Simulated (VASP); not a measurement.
Runs of VASP 6.6.1 on PtBr. The structure is that of space group Fm-3m (No. 225), or close to it. The cells are those of the table. The cell was generated, and may not be a known phase.

```csv
task,spin,cell,k mesh,gap on the mesh (eV),pressure (GPa),moment (μB)
single point,collinear,"a = 3.867 Å, angles 60.0°, 2 atoms",6 × 6 × 6,none,-0.1,0.07
single point,off,"a = 3.863 Å, angles 60.0°, 2 atoms",18 × 18 × 18,none,-0.1,-
single point,off,"a = 4.230 Å, angles 60.0°, 2 atoms",6 × 6 × 6,none,-11.2,-
single point,off,"a = 3.867 Å, angles 60.0°, 2 atoms",6 × 6 × 6,none,-0.1,-
relaxation of cell and atoms,off,"relaxed from a = 4.230 Å, angles 60.0°, 2 atoms",6 × 6 × 6,none,0.0,-
single point,collinear,"a = 4.230 Å, angles 60.0°, 2 atoms",6 × 6 × 6,none,-11.1,(a)
```

Alike in all rows: level PBE; potentials or basis VASP PAW PBE potentials, release 64 (Pt, Br); cutoff (eV) 500; smearing gaussian 0.1 eV.

Problem. Estimate the missing entries.

Solution. (a) 0.28.

Caveats: spin-orbit coupling is left out, which moves the levels of the heavy elements; an odd number of electrons without spin polarisation forces a metal (at least some runs); a magnetic or distorted state may lie lower (at least some runs); the cell stands under tension (at least some runs); a moment this small can come from the mesh or the smearing (at least some runs).

A k mesh can miss the band edges, and the runs leave out spin-orbit coupling on Br, Pt.

A gap of «none» marks levels without a gap at the run's occupations.

Wall times with 2 atoms in the input: PBE cell relaxation, 20 s; PBE single point (5 runs), 10 to 93 s each. They ran on one MPI rank of various AMD EPYC and Intel Xeon processors. Launch command: `mpirun -np 1 vasp_std > vasp.out`. Each time covers all that its run computed. The hosts were shared with other jobs, which can slow a run.
